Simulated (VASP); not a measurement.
# C (Fmmm) in VASP: notebook

Runs on C. Level: LDA. Tasks: relaxation of cell and atoms, single point, relaxation of the atoms.

Everything below comes from runs of VASP 6.6.1. Logs are shortened: lines on timing, memory, paths and dates and some standing lists are left out, and cuts for length are marked.

**1. The cell of the first run**

The structure is orthorhombic, space group Fmmm (No. 69). Conventional cell: a = 2.364 Å, b = 4.084 Å, c = 5.622 Å, α = 90.00°, β = 90.00°, γ = 90.00°. Within 1.8 Å of C (site symmetry m2m) lie 3 C at 1.36 Å.

**2. Relaxation of cell and atoms, LDA, target pressure 25 GPa, at which the enthalpy is minimised**

INCAR reads:

```
SYSTEM = C
PREC = Accurate
ENCUT = 600
EDIFF = 1E-6
ISMEAR = 0
SIGMA = 0.1
LREAL = .False.
LASPH = .True.
NELM = 60
ALGO = Normal
ISIF = 3
LWAVE = .False.
LCHARG = .False.
GGA = CA
IBRION = 2
NSW = 70
EDIFFG = -0.008
PSTRESS = 250.0
```

KPOINTS reads:

```
Automatic mesh
0
Gamma
  20 20 8
  0 0 0
```

POSCAR reads:

```
C
1.0
    1.1818817021     -2.0420547231      0.0000000000
    1.1818817021      2.0420547231      0.0000000000
    0.0000000000      0.0000000000      5.6216463484
C
4
Direct
    0.0832509313      0.9167490687      0.7500000000
    0.5832509313      0.4167490687      0.2500000000
    0.9167490687      0.0832509313      0.2500000000
    0.4167490687      0.5832509313      0.7500000000
```

Potentials or basis: VASP PAW LDA potentials, release 64 (C).

The run is started by

```
> cat potpaw_LDA.64/C/POTCAR > POTCAR
> mpirun -np 1 vasp_std > vasp.out
```

OUTCAR:

```text
SYSTEM = C
   PREC = Accurate
   ENCUT = 600
   EDIFF = 1E-6
   ISMEAR = 0
   LREAL = .False.
   LASPH = .True.
   NELM = 60
   ISIF = 3
   GGA = CA
   IBRION = 2
   NSW = 70
   EDIFFG = -0.008
   PSTRESS = 250.0

 ion  position               nearest neighbor table
   1  0.083  0.917  0.750-   4 1.36   4 1.36   4 1.36
   2  0.583  0.417  0.250-   3 1.36   3 1.36   3 1.36
   3  0.917  0.083  0.250-   2 1.36   2 1.36   2 1.36
   4  0.417  0.583  0.750-   1 1.36   1 1.36   1 1.36

  LATTYP: Found a base centered orthorhombic cell.
 ALAT       =     2.3637634042
 B/A-ratio  =     1.7277995924
 C/A-ratio  =     2.3782610131

  Lattice vectors:

 A1 = (   1.1818817021,  -2.0420547231,   0.0000000000)
 A2 = (   1.1818817021,   2.0420547231,   0.0000000000)
 A3 = (   0.0000000000,   0.0000000000,   5.6216463484)

Analysis of symmetry for initial positions (statically):
=====================================================================
 Subroutine PRICEL returns following result:

  LATTYP: Found a face centered orthorhombic cell.
 ALAT       =     2.3637634042
 B/A-ratio  =     1.7277995924
 C/A-ratio  =     2.3782610131

  Lattice vectors:

 A1 = (   0.0000000000,  -2.0420547231,  -2.8108231742)
 A2 = (   1.1818817021,   0.0000000000,  -2.8108231742)
 A3 = (   1.1818817021,  -2.0420547231,   0.0000000000)

   2 primitive cells build up your supercell.

 Routine SETGRP: Setting up the symmetry group for a
 base centered orthorhombic supercell.

 Subroutine GETGRP returns: Found  8 space group operations
 (whereof  4 operations were pure point group operations)
 out of a pool of  8 trial point group operations.

The static configuration has the point symmetry C_2h.
 The point group associated with its full space group is D_2h.

Analysis of symmetry for dynamics (positions and initial velocities):
=====================================================================
 Subroutine PRICEL returns following result:

  LATTYP: Found a face centered orthorhombic cell.
 ALAT       =     2.3637634042
 B/A-ratio  =     1.7277995924
 C/A-ratio  =     2.3782610131

  Lattice vectors:

 A1 = (   0.0000000000,  -2.0420547231,  -2.8108231742)
 A2 = (   1.1818817021,   0.0000000000,  -2.8108231742)
 A3 = (   1.1818817021,  -2.0420547231,   0.0000000000)

   2 primitive cells build up your supercell.
[... 128 lines left out ...]
     AMIX     =   0.40;   BMIX     =  1.00
     AMIX_MAG =   1.60;   BMIX_MAG =  1.00
  volume/ion in A,a.u.               =       6.78        45.78
  Fermi-wavevector in a.u.,A,eV,Ry     =   1.372787  2.594191 25.640784  1.884544
  Thomas-Fermi vector in A             =   2.498363
   LORBIT       =      0    0 simple, 1 ext, 2 COOP (PROOUT), +10 PAW based schemes
   GGA     = CA    functional components
   LHFCALC =     F    Hartree Fock is set to
   AEXX    =    0.0000 exact exchange contribution
   IVDW    =     0    specifies the selected vdW correction
   LEPSILON=     F    determine dielectric tensor
   LRPA    =     F    only Hartree local field effects (RPA)
 conjugate gradient relaxation of ions
 non-spin polarized calculation
 Gauss-broadening in eV      SIGMA  =   0.10
  energy-cutoff  :      600.00
  volume of cell :       27.14
 maximum number of plane-waves:       923
   NGX =  9   NGY =  9   NGZ = 23

--------------------------------------- Ionic step        1  -------------------------------------------

 number of electron      16.0000000 magnetization

 Free energy of the ion-electron system (eV)
  ---------------------------------------------------
  ext. energy  EPLUGINS =         0.00000000
  ---------------------------------------------------
  free energy    TOTEN  =       -39.88273120 eV

  energy without entropy =      -39.88226513  energy(sigma->0) =      -39.88249817

------------------------ aborting loop because EDIFF is reached ----------------------------------------

  FORCE on cell =-STRESS in cart. coord.  units (eV):
  Direction    XX          YY          ZZ          XY          YZ          ZX
  --------------------------------------------------------------------------------------
  -------------------------------------------------------------------------------------
  Total       10.5478172     10.4960767      2.7442763      0.0000000      0.0000000      0.0000000
  in kB      622.7851857    619.7302233    162.0330147      0.0000000      0.0000000      0.0000000
  external PRESSURE =     218.1828079 kB  Pullay stress =     250.0000000 kB
[... 103 lines left out ...]
  energy  without entropy=      -40.1735900218  energy(sigma->0) =      -40.17386990

  enthalpy is  TOTEN    =       -35.7770194394 eV   P V=        4.3971303309

[... ionic steps 4 to 9 ...]

--------------------------------------- Ionic step       10  -------------------------------------------

 number of electron      15.9999999 magnetization

------------------------ aborting loop because EDIFF is reached ----------------------------------------
[... 75 lines left out ...]
--------------------------------------- Ionic step       12  -------------------------------------------

 number of electron      15.9999999 magnetization

 Free energy of the ion-electron system (eV)
  ---------------------------------------------------
  ext. energy  EPLUGINS =         0.00000000
  ---------------------------------------------------
  free energy    TOTEN  =       -40.02653418 eV

  energy without entropy =      -40.02564969  energy(sigma->0) =      -40.02609194

 E-fermi :   7.4970     XC(G=0): -12.3139

 val. band max:        7.4882054608   @ k =   0.3500   0.3500   0.3750
 cond. band min:       7.5153525344   @ k =   0.4000   0.4000   0.0000
 fundamental gap:      0.0271470736
 Fermi energy:         7.4970017020

 k-point     1 :       0.0000    0.0000    0.0000
  band No.  band energies     occupation
      1     -13.2431      2.00000
      2     -11.8753      2.00000
      3      -3.0873      2.00000
      4       2.1993      2.00000
      5       4.2253      2.00000
      6       4.3100      2.00000
      7       4.3922      2.00000
      8       4.4828      2.00000
      9      14.0509      0.00000
     10      15.7321      0.00000
     11      16.0240      0.00000
     12      16.1645      0.00000
[... 331 lines left out ...]
 k-point    24 :      -0.3500    0.0500    0.0000
  band No.  band energies     occupation
      1     -10.5641      2.00000
      2      -9.3679      2.00000
      3      -2.5043      2.00000
      4      -1.8274      2.00000
      5       0.1853      2.00000
      6       1.2366      2.00000
      7       1.3881      2.00000
      8       4.7720      2.00000
      9      11.5357      0.00000
     10      13.9362      0.00000
     11      15.8587      0.00000
     12      16.0574      0.00000

 [... further k-points ...]
[... 5 lines left out ...]
  --------------------------------------------------------------------------------------
  -------------------------------------------------------------------------------------
  Total        4.2281575      4.2390458      4.2341971      0.0000000      0.0000000      0.0000000
  in kB      250.3530376    250.9977410    250.7106439      0.0000000      0.0000000      0.0000000
  external PRESSURE =       0.6871408 kB  Pullay stress =     250.0000000 kB
[... 23 lines left out ...]
  energy  without entropy=      -40.0256496923  energy(sigma->0) =      -40.02609194

  enthalpy is  TOTEN    =       -35.8043390371 eV   P V=        4.2221951442

 reached required accuracy - stopping structural energy minimisation
```

CONTCAR:

```text
C
   1.00000000000000
     1.2067453253641611   -2.0813063725348728   -0.0000000000000000
     1.2067453253641611    2.0813063725348728    0.0000000000000000
     0.0000000000000000   -0.0000000000000000    5.3867552166929809
  C
     4
Direct
     0.0834188043957217    0.9165811956042782    0.7500000000000000
     0.5834188043957218    0.4165811956042782    0.2500000000000000
     0.9165811956042782    0.0834188043957217    0.2500000000000000
     0.4165811956042782    0.5834188043957218    0.7500000000000000

  0.00000000E+00  0.00000000E+00  0.00000000E+00
  0.00000000E+00  0.00000000E+00  0.00000000E+00
  0.00000000E+00  0.00000000E+00  0.00000000E+00
  0.00000000E+00  0.00000000E+00  0.00000000E+00
```

It took 8.6 min on 1 thread of AMD EPYC 9R45 (Zen 5), shared host; peak memory 0.24 GiB.

Results:

- Free energy: -40.0265 eV
- Relaxed volume: 6.76 Å³/atom
- Relaxed cell: a = 2.406 Å, b = 2.406 Å, c = 5.387 Å, α = 90.00°, β = 90.00°, γ = 119.79°
- Space group after relaxing (to 0.1 Å): Fmmm (No. 69)
- Energy change on relaxing (the run minimises the enthalpy): -36.0 meV/atom
- Ionic steps: 12
- Pressure after relaxing: 25.1 GPa
- Largest force after relaxing: 0.003 eV/Å
- Band gap on the k mesh: zero (bands 8 and 9 overlap by 0.78 eV)

Forces in eV/Å, atoms in the order of the input:
```
C    0.000  0.003  0.000
C    0.000  0.003  0.000
C    0.000 -0.003  0.000
C    0.000 -0.003  0.000
```

Step by step:
| step | energy change (eV) | largest force (eV/Å) | pressure (GPa) | volume (Å³) |
| --- | --- | --- | --- | --- |
| 1 | 0.0000 | 0.0049 | 46.82 | 27.14 |
| 2 | 0.0837 | 0.0783 | -27.53 | 30.84 |
| 3 | -0.2914 | 0.0184 | 20.27 | 28.18 |
| 4 | -0.2827 | 0.0174 | 21.61 | 28.12 |
| 5 | -0.2335 | 0.0714 | 22.83 | 27.70 |
| 6 | -0.1587 | 0.1589 | 24.55 | 27.16 |
| 7 | -0.1478 | 0.1685 | 24.81 | 27.09 |
| 8 | -0.1018 | 0.9561 | 26.10 | 26.90 |
| 9 | -0.1440 | 0.0107 | 24.96 | 27.06 |
| 10 | -0.1441 | 0.0075 | 24.97 | 27.06 |
| 11 | -0.1434 | 0.0133 | 25.16 | 27.06 |
| 12 | -0.1438 | 0.0033 | 25.07 | 27.06 |

Final structure:
```
C
1.0
     1.20675   -2.08131    0.00000
     1.20675    2.08131    0.00000
     0.00000    0.00000    5.38676
C
4
Direct
  0.08342 0.91658 0.75000
  0.58342 0.41658 0.25000
  0.91658 0.08342 0.25000
  0.41658 0.58342 0.75000
```

Caveat: the cell is relaxed towards a set pressure, so the run minimises the enthalpy, not the energy.

**3. Single point, LDA (biaxial strain in the a-b plane: +3.0 %)**

INCAR reads:

```
SYSTEM = C
ALGO = Normal ; EDIFF = 1E-6
ENCUT = 520 ; ISIF = 2
ISMEAR = 0 ; LASPH = .TRUE.
LCHARG = .TRUE. ; LELF = .TRUE.
LREAL = .FALSE. ; LVHAR = .TRUE.
LWAVE = .FALSE. ; NBANDS = 26
NELM = 100 ; PREC = Accurate
SIGMA = 0.1
```

KPOINTS reads:

```
k-points
0
G
  14 8 6
  0 0 0
```

POSCAR reads:

```
C
1.0
    2.5189162042      0.0000000000      0.0000000000
    0.0000000000      4.3604771422      0.0000000000
    0.0000000000      0.0000000000      6.6140856500
C
8
Direct
    0.5000000000      0.6666712096      0.5000000000
    0.0000000000      0.8333287904      0.5000000000
    0.5000000000      0.1666712096      0.0000000000
    0.0000000000      0.3333287904      0.0000000000
    0.0000000000      0.6666712096      0.0000000000
    0.5000000000      0.8333287904      0.0000000000
    0.0000000000      0.1666712096      0.5000000000
    0.5000000000      0.3333287904      0.5000000000
```

Potentials or basis: VASP PAW LDA potentials, release 64 (C).

The run is started by

```
> cat potpaw_LDA.64/C/POTCAR > POTCAR
> mpirun -np 1 vasp_std > vasp.out
```

It took 97 s on 1 thread of Intel Xeon 6975P-C (Granite Rapids), shared host; peak memory 0.28 GiB.

The run converged. Its results:

| Quantity | Value |
| --- | --- |
| Free energy | -80.4452 eV |
| Pressure | -21.9 GPa |
| Largest force | 0.006 eV/Å |
| Band gap on the k mesh | zero (bands 16 and 17 overlap by 0.31 eV) |

Forces on the atoms (eV/Å):
```
C    0.000  0.006  0.000
C    0.000 -0.006  0.000
C    0.000  0.006  0.000
C    0.000 -0.006  0.000
C    0.000  0.006  0.000
C    0.000 -0.006  0.000
C    0.000  0.006  0.000
C    0.000 -0.006  0.000
```

Stress tensor (GPa, compression positive):
```
-32.95   0.00   0.00
  0.00 -33.16   0.00
  0.00   0.00   0.51
```

Levels at points of the mesh, in eV from the Fermi level:
| k point | band 12 | band 13 | band 14 | band 15 | band 16 | band 17 | band 18 | band 19 | band 20 | band 21 |
| --- | --- | --- | --- | --- | --- | --- | --- | --- | --- | --- |
| (0.00, 0.00, 0.00) | -3.00 | -2.99 | -2.99 | -2.97 | -1.32 | 0.80 | 2.50 | 4.29 | 6.64 | 7.11 |
| (0.50, 0.00, 0.00) | -8.51 | -3.33 | -3.33 | -1.74 | -1.74 | 2.03 | 2.03 | 3.39 | 3.39 | 9.30 |
| (0.00, 0.50, 0.00) | -4.92 | -4.85 | -4.85 | -4.41 | -4.41 | 6.00 | 6.00 | 6.49 | 6.49 | 7.11 |
| (0.50, 0.50, 0.00) | -6.17 | -2.36 | -2.36 | -2.36 | -2.36 | 1.87 | 1.87 | 1.87 | 1.87 | 6.88 |
| (0.00, 0.00, 0.50) | -3.00 | -2.99 | -2.99 | -2.22 | -2.22 | 1.58 | 1.58 | 6.87 | 6.87 | 7.07 |
| (0.50, 0.00, 0.50) | -8.58 | -2.59 | -2.59 | -2.59 | -2.59 | 2.66 | 2.66 | 2.66 | 2.66 | 10.04 |
| (0.00, 0.50, 0.50) | -5.58 | -4.89 | -4.89 | -4.89 | -4.89 | 6.75 | 6.75 | 6.75 | 6.75 | 7.53 |
| (0.50, 0.50, 0.50) | -6.17 | -2.22 | -2.22 | -2.22 | -2.22 | 1.57 | 1.57 | 1.57 | 1.57 | 6.88 |

Caveat: the cell differs from its parent crystal (biaxial strain in the a-b plane: +3.0 %); the stress differs along the axes, from -33 to 1 GPa.

**4. Single point, LDA (biaxial strain in the a-b plane: +3.0 %, then relaxed in part)**

INCAR reads:

```
PREC = Accurate
ENCUT = 520
EDIFF = 1E-7
ISMEAR = 0
SIGMA = 0.1
LREAL = F
LASPH = T
NELM = 60
ALGO = Normal
ISIF = 2
LWAVE = F
LCHARG = F
NBANDS = 26
```

KPOINTS reads:

```
regular mesh
0
Gamma
  14 8 6
```

POSCAR reads:

```
C
1.0
    2.5189162042      0.0000000000      0.0000000000
    0.0000000000      4.3604771422      0.0000000000
    0.0000000000      0.0000000000      6.7404261729
C
8
Direct
    0.5000000000      0.6666699995      0.5000000000
    0.0000000000      0.8333300005      0.5000000000
    0.5000000000      0.1666699995      0.0000000000
    0.0000000000      0.3333300005      0.0000000000
    0.0000000000      0.6666699995      0.0000000000
    0.5000000000      0.8333300005      0.0000000000
    0.0000000000      0.1666699995      0.5000000000
    0.5000000000      0.3333300005      0.5000000000
```

The run is started by

```
> cat potpaw_LDA.64/C/POTCAR > POTCAR
> mpirun -np 1 vasp_std > vasp.out
```

Wall time 99 s (1 thread of Intel Xeon 6975P-C (Granite Rapids), shared host); peak memory 0.29 GiB.

The run converged. Its results:

```
Free energy            : -80.4480 eV
Pressure               : -21.6 GPa
Band gap on the k mesh : zero (bands 16 and 17 overlap by 0.24 eV)
```

Stress tensor (GPa, compression positive):
```
-32.29   0.00   0.00
  0.00 -32.48   0.00
  0.00   0.00  -0.09
```

Levels at points of the mesh, in eV from the Fermi level:
```
           k point  band 12  band 13  band 14  band 15  band 16  band 17  band 18  band 19  band 20  band 21
(0.00, 0.00, 0.00)    -3.00    -2.99    -2.97    -2.91    -1.41     0.87     2.44     4.12     6.67     7.08
(0.50, 0.00, 0.00)    -8.52    -3.26    -3.26    -1.81    -1.81     2.10     2.10     3.32     3.32     9.18
(0.00, 0.50, 0.00)    -4.91    -4.86    -4.86    -4.51    -4.51     5.85     5.85     6.53     6.53     7.10
(0.50, 0.50, 0.00)    -6.17    -2.33    -2.33    -2.33    -2.33     1.84     1.84     1.84     1.84     6.89
(0.00, 0.00, 0.50)    -2.99    -2.99    -2.99    -2.21    -2.21     1.59     1.59     6.75     6.75     6.87
(0.50, 0.00, 0.50)    -8.58    -2.58    -2.58    -2.58    -2.58     2.67     2.67     2.67     2.67     9.99
(0.00, 0.50, 0.50)    -5.58    -4.88    -4.88    -4.88    -4.88     6.76     6.76     6.76     6.76     7.51
(0.50, 0.50, 0.50)    -6.17    -2.22    -2.22    -2.22    -2.22     1.58     1.58     1.58     1.58     6.89
```

Caveat: the cell differs from its parent crystal (biaxial strain in the a-b plane: +3.0 %, then relaxed in part); the stress differs along the axes, from -32 to -0 GPa.

**5. Relaxation of the atoms, LDA (strain along c alone, the other axes held: -1.0 %)**

INCAR reads:

```
SYSTEM = C
PREC     = Accurate       ! precision mode
ENCUT    = 520            ! plane-wave cutoff, eV
EDIFF    = 1E-7           ! SCF threshold, eV
ISMEAR   = 0              ! smearing method
SIGMA    = 0.1            ! smearing width, eV
LREAL    = .FALSE.        ! projectors in reciprocal space
LASPH    = .TRUE.         ! aspherical terms in the spheres
NELM     = 60             ! most SCF steps
ALGO     = Fast           ! electronic algorithm
ISIF     = 2              ! what is computed and relaxed
LWAVE    = .FALSE.        ! write WAVECAR
LCHARG   = .FALSE.        ! write CHGCAR
GGA      = CA             ! functional
IBRION   = 2              ! ionic algorithm
NSW      = 60             ! ionic steps
EDIFFG   = -0.008         ! ionic threshold
KPAR     = 4
```

KPOINTS reads:

```
Automatic mesh
0
G
  14 8 6
  0 0 0
```

POSCAR reads:

```
C
1.0
    2.4455496832      0.0000000000      0.0000000000
    0.0000000000      4.2334728944      0.0000000000
    0.0000000000      0.0000000000      6.6679678173
C
8
Direct
    0.5000000000      0.6666982367      0.5000000000
    0.0000000000      0.8333017633      0.5000000000
    0.5000000000      0.1666982367      0.0000000000
    0.0000000000      0.3333017633      0.0000000000
    0.0000000000      0.6666982367      0.0000000000
    0.5000000000      0.8333017633      0.0000000000
    0.0000000000      0.1666982367      0.5000000000
    0.5000000000      0.3333017633      0.5000000000
```

The run is started by

```
> cat potpaw_LDA.64/C/POTCAR > POTCAR
> mpirun -np 4 vasp_std > vasp.out
```

Wall time 66 s (4 MPI ranks of Oxide Virtual Turin-like, shared host); peak memory 0.24 GiB.

Results (log left out):

| Quantity | Value |
| --- | --- |
| Free energy | -80.8790 eV |
| Energy gained by relaxing | 0.0 meV/atom |
| Ionic steps | 3 |
| Pressure after relaxing | 0.9 GPa |
| Band gap on the k mesh | zero (bands 16 and 17 overlap by 0.23 eV) |

Stress tensor (GPa, compression positive):
```
1.40 0.00 0.00
0.00 1.17 0.00
0.00 0.00 0.06
```

Final structure:
```yaml
crystal:
  lattice:
    - [2.44555, 0.00000, 0.00000]
    - [0.00000, 4.23347, 0.00000]
    - [0.00000, 0.00000, 6.66797]
  atoms:
    - { symbol: C, position: [0.50000, 0.66667, 0.50000] }
    - { symbol: C, position: [0.00000, 0.83333, 0.50000] }
    - { symbol: C, position: [0.50000, 0.16667, 0.00000] }
    - { symbol: C, position: [0.00000, 0.33333, 0.00000] }
    - { symbol: C, position: [0.00000, 0.66667, 0.00000] }
    - { symbol: C, position: [0.50000, 0.83333, 0.00000] }
    - { symbol: C, position: [0.00000, 0.16667, 0.50000] }
    - { symbol: C, position: [0.50000, 0.33333, 0.50000] }
```

Levels at points of the mesh, in eV from the Fermi level:
```tsv
k point	band 13	band 14	band 15	band 16	band 17	band 18	band 19	band 20
(0.00, 0.00, 0.00)	-2.96	-2.95	-2.94	-1.55	0.87	2.56	3.87	7.53
(0.50, 0.00, 0.00)	-3.50	-3.50	-1.99	-1.99	2.31	2.31	3.57	3.57
(0.00, 0.50, 0.00)	-4.99	-4.99	-4.94	-4.94	5.70	5.70	7.07	7.07
(0.50, 0.50, 0.00)	-2.49	-2.49	-2.49	-2.49	1.89	1.89	1.89	1.89
(0.00, 0.00, 0.50)	-2.95	-2.95	-2.38	-2.38	1.63	1.63	6.59	6.59
(0.50, 0.00, 0.50)	-2.79	-2.79	-2.79	-2.79	2.89	2.89	2.89	2.89
(0.00, 0.50, 0.50)	-5.02	-5.02	-5.02	-5.02	7.32	7.32	7.32	7.32
(0.50, 0.50, 0.50)	-2.38	-2.38	-2.38	-2.38	1.62	1.62	1.62	1.62
```

Caveat: the cell differs from its parent crystal (strain along c alone, the other axes held: -1.0 %).

**6. Summary**

```csv
task,cell,k mesh,cutoff (eV),gap on the mesh (eV),pressure (GPa)
relaxation of cell and atoms,"relaxed to 25 GPa from a = 2.359, b = 2.359, c = 5.622 Å, angles 90.0, 90.0, 119.9°, 4 atoms, atomic positions A",20 × 20 × 8,600,none,25.1
single point,"a = 2.519, b = 4.360, c = 6.614 Å, 8 atoms, atomic positions B",14 × 8 × 6,520,none,-21.9
single point,"a = 2.519, b = 4.360, c = 6.740 Å, 8 atoms, atomic positions B",14 × 8 × 6,520,none,-21.6
relaxation of the atoms,"atoms relaxed from a = 2.446, b = 4.233, c = 6.668 Å, 8 atoms, atomic positions B",14 × 8 × 6,520,none,0.9
```

Alike in all rows: level LDA; potentials or basis VASP PAW LDA potentials, release 64 (C); no spin polarisation; smearing gaussian 0.1 eV.

Caveats: the cell is relaxed towards a set pressure, so the run minimises the enthalpy, not the energy (at least some runs); the stress differs along the axes, from -33 to 1 GPa (at least some runs); the stress differs along the axes, from -32 to -0 GPa (at least some runs).

Total energies depend on the potentials used, so only differences within one code and one set of settings carry meaning.

The gap in the log of VASP goes by the Fermi energy; the results here count the filled bands.